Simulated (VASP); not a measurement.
# ZnO in VASP: a series of runs, part 2 of 2

VASP 6.6.1. The steps go on from the part before.

### 3 Single point, r2SCAN

This run uses another cell than the first one, of 11.81 Å³/atom.

File POSCAR:

```
ZnO
1.0
    3.2353522091      0.0000000000      0.0000000000
   -1.6176761045      2.8018972033      0.0000000000
    0.0000000000      0.0000000000      5.2109131157
Zn O
2 2
Direct
    0.3333333333      0.6666666667      0.4996551080
    0.6666666667      0.3333333333     -0.0003448920
    0.6666666667      0.3333333333      0.3793548920
    0.3333333333      0.6666666667      0.8793548920
```

File INCAR.step1:

```
  PREC = Accurate
  ENCUT = 520
  ISMEAR = 0
  SIGMA = 0.01
  LREAL = False
  LASPH = True
  NELM = 60
  NBANDS = 26
  GGA = PE
  ALGO = Normal
  EDIFF = 1E-4
  LWAVE = True
  LCHARG = False
```

File INCAR.step2:

```
  PREC = Accurate
  ENCUT = 520
  EDIFF = 1E-6
  ISMEAR = 0
  SIGMA = 0.01
  LREAL = False
  LASPH = True
  NELM = 60
  ALGO = Normal
  ISIF = 2
  LWAVE = False
  LCHARG = False
  METAGGA = R2SCAN
  LMIXTAU = True
  NBANDS = 26
  ISTART = 1
```

File KPOINTS:

```
regular mesh
0
Gamma
  12 12 6
```

Potentials or basis: VASP PAW PBE potentials, release 64 (Zn, O).

On the command line:

```bash
> cat potpaw_PBE.64/Zn/POTCAR potpaw_PBE.64/O/POTCAR > POTCAR
> cp INCAR.step1 INCAR
> mpirun -np 1 vasp_std > vasp.out
> cp INCAR.step2 INCAR
> mpirun -np 1 vasp_std > vasp.out
```

OUTCAR:

```text
PREC = Accurate
   ENCUT = 520
   EDIFF = 1E-6
   ISMEAR = 0
   LREAL = False
   LASPH = True
   NELM = 60
   ISIF = 2
   METAGGA = R2SCAN
   ISTART = 1

 ion  position               nearest neighbor table
   1  0.333  0.667  0.500-   3 1.97   3 1.97   3 1.97   4 1.98
   2  0.667  0.333  1.000-   4 1.97   4 1.97   4 1.97   3 1.98
   3  0.667  0.333  0.379-   1 1.97   1 1.97   1 1.97   2 1.98
   4  0.333  0.667  0.879-   2 1.97   2 1.97   2 1.97   1 1.98

  LATTYP: Found a hexagonal cell.
 ALAT       =     3.2353522091
 C/A-ratio  =     1.6106169526

  Lattice vectors:

 A1 = (   3.2353522091,   0.0000000000,   0.0000000000)
 A2 = (  -1.6176761045,   2.8018972033,   0.0000000000)
 A3 = (   0.0000000000,   0.0000000000,   5.2109131157)

Analysis of symmetry for initial positions (statically):
=====================================================================
 Subroutine PRICEL returns:
 Original cell was already a primitive cell.

 Routine SETGRP: Setting up the symmetry group for a
 hexagonal supercell.

 Subroutine GETGRP returns: Found 12 space group operations
[... 169 lines left out ...]
  energy without entropy =      -36.31745370  energy(sigma->0) =      -36.31745370

 E-fermi :   1.0278     XC(G=0): -11.7064

 val. band max:        0.9186764402   @ k =   0.0000   0.0000   0.0000
 cond. band min:       2.1535127638   @ k =   0.0000   0.0000   0.0000
 fundamental gap:      1.2348363235
 Fermi energy:         1.0277674184

 k-point     1 :       0.0000    0.0000    0.0000
  band No.  band energies     occupation
      1     -18.2269      2.00000
      2     -17.5307      2.00000
      3      -4.9399      2.00000
      4      -4.9399      2.00000
      5      -4.8823      2.00000
      6      -4.8355      2.00000
[... 685 lines left out ...]
     25      15.2098      0.00000
     26      15.8846      0.00000

 [... further k-points ...]

------------------------ aborting loop because EDIFF is reached ----------------------------------------

  FORCE on cell =-STRESS in cart. coord.  units (eV):
  Direction    XX          YY          ZZ          XY          YZ          ZX
  --------------------------------------------------------------------------------------
  -------------------------------------------------------------------------------------
  Total        0.2912380      0.2912380      0.3261686      0.0000000      0.0000000      0.0000000
  in kB        9.8780464      9.8780464     11.0628024      0.0000000      0.0000000      0.0000000
  external PRESSURE =      10.2729651 kB  Pullay stress =       0.0000000 kB

 VOLUME and BASIS-vectors are now :
 -----------------------------------------------------------------------------
  energy-cutoff  :      520.00
  volume of cell :       47.24
      direct lattice vectors                 reciprocal lattice vectors
     3.235352209  0.000000000  0.000000000     0.309085359  0.178450515  0.000000000
    -1.617676105  2.801897203  0.000000000     0.000000000  0.356901031  0.000000000
     0.000000000  0.000000000  5.210913116     0.000000000  0.000000000  0.191904946

 POSITION                                       TOTAL-FORCE (eV/Angst)
 -----------------------------------------------------------------------------------
     -0.00000      1.86793      2.60366         0.000000      0.000000     -0.008437
      1.61768      0.93397      5.20912        -0.000000     -0.000000     -0.008437
      1.61768      0.93397      1.97679         0.000000     -0.000000      0.008437
     -0.00000      1.86793      4.58224         0.000000      0.000000      0.008437
 -----------------------------------------------------------------------------------
    total drift:                                0.000001      0.000001     -0.074122

  FREE ENERGIE OF THE ION-ELECTRON SYSTEM (eV)
  ---------------------------------------------------
  free  energy   TOTEN  =       -36.3174536961 eV

  energy  without entropy=      -36.3174536961  energy(sigma->0) =      -36.31745370
```

OUTCAR.step1:

```text
PREC = Accurate
   ENCUT = 520
   ISMEAR = 0
   LREAL = False
   LASPH = True
[... 926 lines left out ...]
     -0.00000      1.86793      2.60366        -0.000000      0.000000      0.004321
      1.61768      0.93397      5.20912         0.000000      0.000000      0.004321
      1.61768      0.93397      1.97679        -0.000000      0.000000     -0.004321
     -0.00000      1.86793      4.58224         0.000000      0.000000     -0.004321
 -----------------------------------------------------------------------------------
    total drift:                                0.000000      0.000001     -0.001163

  FREE ENERGIE OF THE ION-ELECTRON SYSTEM (eV)
  ---------------------------------------------------
  free  energy   TOTEN  =       -17.8084796465 eV

  energy  without entropy=      -17.8084796465  energy(sigma->0) =      -17.80847965
```

It took 7.8 min on 1 thread of Intel Xeon 8259CL, shared host; peak memory 0.22 GiB.

Results:

```yaml
Free_energy: -36.3175 eV
Pressure: 1.0 GPa
Largest_force: 0.008 eV/Å
Band_gap_on_the_k_mesh: 1.23 eV
```

Forces on the atoms (eV/Å):
```
Zn   0.000  0.000 -0.008
Zn   0.000  0.000 -0.008
O    0.000  0.000  0.008
O    0.000  0.000  0.008
```

Levels at points of the mesh, in eV from the valence-band top:
| k point | band 16 | band 17 | band 18 | band 19 | band 20 | band 21 |
| --- | --- | --- | --- | --- | --- | --- |
| (0.00, 0.00, 0.00) | -0.10 | 0.00 | 0.00 | 1.23 | 5.87 | 8.83 |
| (0.50, 0.00, 0.00) | -2.34 | -1.31 | -0.87 | 6.43 | 7.36 | 8.08 |
| (0.00, 0.00, 0.50) | -0.40 | -0.40 | -0.40 | 3.94 | 3.94 | 10.83 |
| (0.50, 0.00, 0.50) | -1.56 | -1.41 | -1.41 | 6.25 | 6.25 | 9.18 |

Caveat: the PAW data sets were made with another functional, which shifts forces and pressure a little. r2SCAN opens gaps a little over a GGA but as a rule still falls short of measured ones.

### 4 Single point, r2SCAN (strain +2.8%)

File POSCAR:

```
ZnO
1.0
    3.3259420710      0.0000000000      0.0000000000
   -1.6629710355      2.8803503250      0.0000000000
    0.0000000000      0.0000000000      5.3568186830
Zn O
2 2
Direct
    0.3333333333      0.6666666667      0.4996551080
    0.6666666667      0.3333333333     -0.0003448920
    0.6666666667      0.3333333333      0.3793548920
    0.3333333333      0.6666666667      0.8793548920
```

File INCAR.step1:

```
PREC = Accurate
ENCUT = 520
ISMEAR = 0
SIGMA = 0.01
LREAL = False
LASPH = True
NELM = 100
NBANDS = 26
GGA = PE
ALGO = Normal
EDIFF = 1E-4
LWAVE = True
LCHARG = False
```

File INCAR.step2:

```
PREC = Accurate
ENCUT = 520
EDIFF = 1E-7
ISMEAR = 0
SIGMA = 0.01
LREAL = False
LASPH = True
NELM = 100
ALGO = Normal
ISIF = 2
LWAVE = False
LCHARG = False
METAGGA = R2SCAN
LMIXTAU = True
NBANDS = 26
ISTART = 1
```

File KPOINTS:

```
Automatic mesh
0
Gamma
  12 12 6
```

Potentials or basis: VASP PAW PBE potentials, release 64 (Zn, O).

On the command line:

```bash
> cat potpaw_PBE.64/Zn/POTCAR potpaw_PBE.64/O/POTCAR > POTCAR
> cp INCAR.step1 INCAR
> mpirun -np 1 vasp_std > vasp.out
> cp INCAR.step2 INCAR
> mpirun -np 1 vasp_std > vasp.out
```

OUTCAR:

```text
PREC = Accurate
   ENCUT = 520
   EDIFF = 1E-7
   ISMEAR = 0
   LREAL = False
   LASPH = True
   NELM = 100
   ISIF = 2
   METAGGA = R2SCAN
   ISTART = 1

 ion  position               nearest neighbor table
   1  0.333  0.667  0.500-   3 2.03   3 2.03   3 2.03   4 2.03
   2  0.667  0.333  1.000-   4 2.03   4 2.03   4 2.03   3 2.03
   3  0.667  0.333  0.379-   1 2.03   1 2.03   1 2.03   2 2.03
   4  0.333  0.667  0.879-   2 2.03   2 2.03   2 2.03   1 2.03

  LATTYP: Found a hexagonal cell.
 ALAT       =     3.3259420710
 C/A-ratio  =     1.6106169526

  Lattice vectors:

 A1 = (   3.3259420710,   0.0000000000,   0.0000000000)
 A2 = (  -1.6629710355,   2.8803503250,   0.0000000000)
 A3 = (   0.0000000000,   0.0000000000,   5.3568186830)

Analysis of symmetry for initial positions (statically):
=====================================================================
 Subroutine PRICEL returns:
 Original cell was already a primitive cell.

 Routine SETGRP: Setting up the symmetry group for a
 hexagonal supercell.

 Subroutine GETGRP returns: Found 12 space group operations
 (whereof  6 operations were pure point group operations)
 out of a pool of 24 trial point group operations.

The static configuration has the point symmetry C_3v.
 The point group associated with its full space group is C_6v.

Analysis of symmetry for dynamics (positions and initial velocities):
=====================================================================
 Subroutine PRICEL returns:
 Original cell was already a primitive cell.

 Routine SETGRP: Setting up the symmetry group for a
 hexagonal supercell.

 Subroutine GETGRP returns: Found 12 space group operations
 (whereof  6 operations were pure point group operations)
 out of a pool of 24 trial point group operations.

The dynamic configuration has the point symmetry C_3v.
[... 121 lines left out ...]
   IALGO  =     38    algorithm
   IMIX   =      4    mixing-type and parameters
     AMIX     =   0.40;   BMIX     =  1.00
     AMIX_MAG =   1.60;   BMIX_MAG =  1.00
  volume/ion in A,a.u.               =      12.83        86.58
  Fermi-wavevector in a.u.,A,eV,Ry     =   1.454633  2.748857 28.789334  2.115956
  Thomas-Fermi vector in A             =   2.571761
   LORBIT       =      0    0 simple, 1 ext, 2 COOP (PROOUT), +10 PAW based schemes
   METAGGA = R2SCAN    functional components
   LHFCALC =     F    Hartree Fock is set to
   AEXX    =    0.0000 exact exchange contribution
   IVDW    =     0    specifies the selected vdW correction
   LEPSILON=     F    determine dielectric tensor
   LRPA    =     F    only Hartree local field effects (RPA)
 non-spin polarized calculation
 Gauss-broadening in eV      SIGMA  =   0.01
  energy-cutoff  :      520.00
  volume of cell :       51.32
 maximum number of plane-waves:      1404
 NGX is ok and might be reduce to    28
   NGX = 13   NGY = 13   NGZ = 19

 number of electron      36.0000024 magnetization

 Free energy of the ion-electron system (eV)
  ---------------------------------------------------
  ext. energy  EPLUGINS =         0.00000000
  ---------------------------------------------------
  free energy    TOTEN  =       -36.19738176 eV

  energy without entropy =      -36.19738176  energy(sigma->0) =      -36.19738176

 E-fermi :   0.2361     XC(G=0): -11.2313

 val. band max:        0.1929525138   @ k =   0.0000   0.0000   0.0000
 cond. band min:       1.2968963083   @ k =   0.0000   0.0000   0.0000
 fundamental gap:      1.1039437945
 Fermi energy:         0.2360937708

 k-point     1 :       0.0000    0.0000    0.0000
  band No.  band energies     occupation
      1     -18.3019      2.00000
      2     -17.7209      2.00000
      3      -5.2900      2.00000
      4      -5.2899      2.00000
      5      -5.2461      2.00000
      6      -5.1088      2.00000
[... 685 lines left out ...]
     25      13.9940      0.00000
     26      14.5515      0.00000

 [... further k-points ...]

------------------------ aborting loop because EDIFF is reached ----------------------------------------

  FORCE on cell =-STRESS in cart. coord.  units (eV):
  Direction    XX          YY          ZZ          XY          YZ          ZX
  --------------------------------------------------------------------------------------
  -------------------------------------------------------------------------------------
  Total       -3.0823697     -3.0823697     -3.1024119      0.0000000      0.0000000      0.0000000
  in kB      -96.2339629    -96.2339629    -96.8596968      0.0000000      0.0000000      0.0000000
  external PRESSURE =     -96.4425409 kB  Pullay stress =       0.0000000 kB

 VOLUME and BASIS-vectors are now :
 -----------------------------------------------------------------------------
  energy-cutoff  :      520.00
  volume of cell :       51.32
      direct lattice vectors                 reciprocal lattice vectors
     3.325942071  0.000000000  0.000000000     0.300666692  0.173589996  0.000000000
    -1.662971036  2.880350325  0.000000000     0.000000000  0.347179991  0.000000000
     0.000000000  0.000000000  5.356818683     0.000000000  0.000000000  0.186677963

 POSITION                                       TOTAL-FORCE (eV/Angst)
 -----------------------------------------------------------------------------------
     -0.00000      1.92023      2.67656        -0.000000      0.000000     -0.001884
      1.66297      0.96012      5.35497         0.000000     -0.000000     -0.001884
      1.66297      0.96012      2.03214         0.000000      0.000000      0.001884
     -0.00000      1.92023      4.71054         0.000000      0.000000      0.001884
 -----------------------------------------------------------------------------------
    total drift:                                0.000000      0.000000      0.005154

  FREE ENERGIE OF THE ION-ELECTRON SYSTEM (eV)
  ---------------------------------------------------
  free  energy   TOTEN  =       -36.1973817624 eV

  energy  without entropy=      -36.1973817624  energy(sigma->0) =      -36.19738176
```

Wall time 17 min (1 thread of Intel Xeon 8259CL, shared host); peak memory 0.24 GiB.

What came out:

| Quantity | Value |
| --- | --- |
| Free energy | -36.1974 eV |
| Pressure | -9.6 GPa |
| Band gap on the k mesh | 1.10 eV |

Levels at points of the mesh, in eV from the valence-band top:
| k point | band 15 | band 16 | band 17 | band 18 | band 19 | band 20 | band 21 | band 22 |
| --- | --- | --- | --- | --- | --- | --- | --- | --- |
| (0.00, 0.00, 0.00) | -0.72 | -0.07 | 0.00 | 0.00 | 1.10 | 5.55 | 8.53 | 13.29 |
| (0.50, 0.00, 0.00) | -2.62 | -2.06 | -1.18 | -0.76 | 6.06 | 7.23 | 7.96 | 8.73 |
| (0.00, 0.00, 0.50) | -0.36 | -0.36 | -0.36 | -0.36 | 3.72 | 3.72 | 10.46 | 10.46 |
| (0.50, 0.00, 0.50) | -1.38 | -1.38 | -1.26 | -1.26 | 6.09 | 6.09 | 8.68 | 8.68 |

Caveat: the cell differs from its parent crystal (strain +2.8%); the cell stands under tension; the PAW data sets were made with another functional, which shifts forces and pressure a little.

### 5 Single point, PBE (shear xy strain -4.8%)

File INCAR:

```
PREC     = Accurate       # precision mode
ENCUT    = 520            # plane-wave cutoff, eV
EDIFF    = 1E-6           # SCF threshold, eV
ISMEAR   = -1             # smearing method
SIGMA    = 0.02           # smearing width, eV
LREAL    = False          # projectors in reciprocal space
LASPH    = True           # aspherical terms in the spheres
NELM     = 60             # most SCF steps
ALGO     = Normal         # electronic algorithm
ISIF     = 2              # what is computed and relaxed
LWAVE    = False          # write WAVECAR
LCHARG   = False          # write CHGCAR
GGA      = PE             # functional
NBANDS   = 26             # bands
```

KPOINTS is that of step 4.

File POSCAR:

```
ZnO
1.0
    3.2353522091     -0.0784572911      0.0000000000
   -1.6856221117      2.8411258488      0.0000000000
    0.0000000000      0.0000000000      5.2109131157
Zn O
2 2
Direct
    0.3390680402      0.6665570065      0.4996338353
    0.6609319598      0.3334429935     -0.0003661647
    0.6578161708      0.3325230528      0.3793761647
    0.3421838292      0.6674769472      0.8793761647
```

On the command line:

```bash
> cat potpaw_PBE.64/Zn/POTCAR potpaw_PBE.64/O/POTCAR > POTCAR
> mpirun -np 1 vasp_std > vasp.out
```

Run time: 12 min. Hardware: 1 thread of Intel Xeon 8259CL, shared host; peak memory 0.4 GiB.

The run converged. Its results:

```yaml
Free_energy: -17.7953 eV
Pressure: 7.1 GPa
Largest_force: 0.024 eV/Å
Band_gap_on_the_k_mesh: 0.74 eV
```

Forces in eV/Å, atoms in the order of the input:
```
Zn   0.014  0.001  0.003
Zn  -0.014 -0.001  0.003
O   -0.024  0.000 -0.003
O    0.024  0.000 -0.003
```

Stress tensor (GPa, compression positive):
```
6.96 1.80 0.00
1.80 7.16 0.00
0.00 0.00 7.17
```

Levels at points of the mesh, in eV from the valence-band top:
```
           k point  band 14  band 15  band 16  band 17  band 18  band 19  band 20  band 21  band 22  band 23
(0.00, 0.00, 0.00)    -0.99    -0.74    -0.14    -0.12     0.00     0.74     5.17     8.18    12.59    13.27
(0.50, 0.00, 0.00)    -3.51    -2.83    -2.49    -1.26    -0.99     5.64     6.68     7.52     8.46    10.80
(0.00, 0.50, 0.00)    -3.62    -2.90    -2.32    -1.35    -0.89     5.76     6.81     7.55     8.51    10.55
(0.50, 0.50, 0.00)    -3.74    -2.95    -2.17    -1.43    -0.81     5.84     6.86     7.58     8.66    10.36
(0.00, 0.00, 0.50)    -2.30    -0.55    -0.55    -0.36    -0.36     3.41     3.41    10.02    10.02    12.95
(0.50, 0.00, 0.50)    -3.78    -1.70    -1.70    -1.40    -1.40     5.63     5.63     8.51     8.51    11.14
(0.00, 0.50, 0.50)    -3.81    -1.57    -1.57    -1.42    -1.42     5.66     5.66     8.42     8.42    11.26
(0.50, 0.50, 0.50)    -3.86    -1.48    -1.48    -1.44    -1.44     5.68     5.68     8.31     8.31    11.45
```

Caveat: the cell differs from its parent crystal (shear xy strain -4.8%); the cell stands under pressure; semilocal functionals underestimate gaps, and a narrow one can read as zero.

### 6 The runs side by side

```tsv
level	cell	smearing	gap on the mesh (eV)	pressure (GPa)	largest force (eV/Å)
PBE	a = 3.235, b = 3.235, c = 5.160 Å, angles 90.0, 90.0, 120.0°, 4 atoms, atomic positions A	fermi-dirac 0.02 eV	0.82	8.8	0.01
r2SCAN	a = 3.235, b = 3.235, c = 5.211 Å, angles 90.0, 90.0, 120.0°, 4 atoms, atomic positions B	gaussian 0.01 eV	1.23	1.0	0.01
r2SCAN	a = 3.326, b = 3.326, c = 5.357 Å, angles 90.0, 90.0, 120.0°, 4 atoms, atomic positions B	gaussian 0.01 eV	1.10	-9.6	-
PBE	a = 3.236, b = 3.304, c = 5.211 Å, angles 90.0, 90.0, 122.1°, 4 atoms, atomic positions C	fermi-dirac 0.02 eV	0.74	7.1	0.02
```

Alike in all rows: task single point; potentials or basis VASP PAW PBE potentials, release 64 (Zn, O); no spin polarisation; k mesh 12 × 12 × 6; cutoff (eV) 520.

Caveats: the cell stands under pressure (at least some runs); the PAW data sets were made with another functional, which shifts forces and pressure a little (at least some runs); the cell stands under tension (at least some runs); semilocal functionals underestimate gaps, and a narrow one can read as zero (at least some runs).

Absolute energies hang on the potentials; compare differences alone.
